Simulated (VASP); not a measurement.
**Li2IF: single point with r2SCAN**

Crystal: Li2IF.

```
CELL_PARAMETERS angstrom
1.92294 1.11021 5.83746
-1.92294 1.11021 5.83746
0.00000 -2.22042 5.83746
ATOMIC_POSITIONS crystal
F 0.00000 0.00000 0.00000
I 0.50000 0.50000 0.50000
Li 0.27200 0.27200 0.27200
Li 0.72800 0.72800 0.72800
```

```yaml
Program: VASP 6.6.1
Task: single point
Functional: r2SCAN
Potentials_or_basis: VASP PAW PBE potentials, release 64 (F, I, Li_sv)
Cutoff: 520 eV
k_mesh: 6 × 6 × 6
Occupations: gaussian, width 0.01 eV
Spin: no spin polarisation
```

```json
{"Largest force": "0.078 eV/Å", "Band gap on the k mesh": "2.68 eV"}
```

Forces on the atoms (eV/Å):
```
F    0.000  0.000  0.000
I    0.000  0.000  0.000
Li   0.000  0.000 -0.078
Li   0.000  0.000  0.078
```

Levels at points of the mesh, in eV from the valence-band top:
```
           k point  band 6  band 7  band 8  band 9  band 10  band 11  band 12  band 13  band 14  band 15
(0.00, 0.00, 0.00)   -3.93   -3.93   -2.21    0.00     0.00     2.68     6.32     7.77     7.77    10.30
(0.50, 0.00, 0.00)   -4.09   -3.95   -3.86   -2.37    -1.05     5.34     5.72     6.23     6.70     7.91
(0.50, 0.50, 0.00)   -4.50   -4.12   -3.23   -1.87    -0.99     4.26     5.43     6.64     7.35     8.32
(0.50, 0.50, 0.50)   -3.93   -3.82   -3.27   -0.03    -0.03     4.26     6.49     7.44     8.45     8.45
```

Run time: 6.9 min on 1 thread of AMD EPYC 7R13 Processor (Zen 3), on a shared host, peak memory 0.35 GiB.

Caveat: the PAW data sets were made with another functional, which shifts forces and pressure a little; spin-orbit coupling is left out, which moves the levels of the heavy elements. A k mesh can miss the band edges.
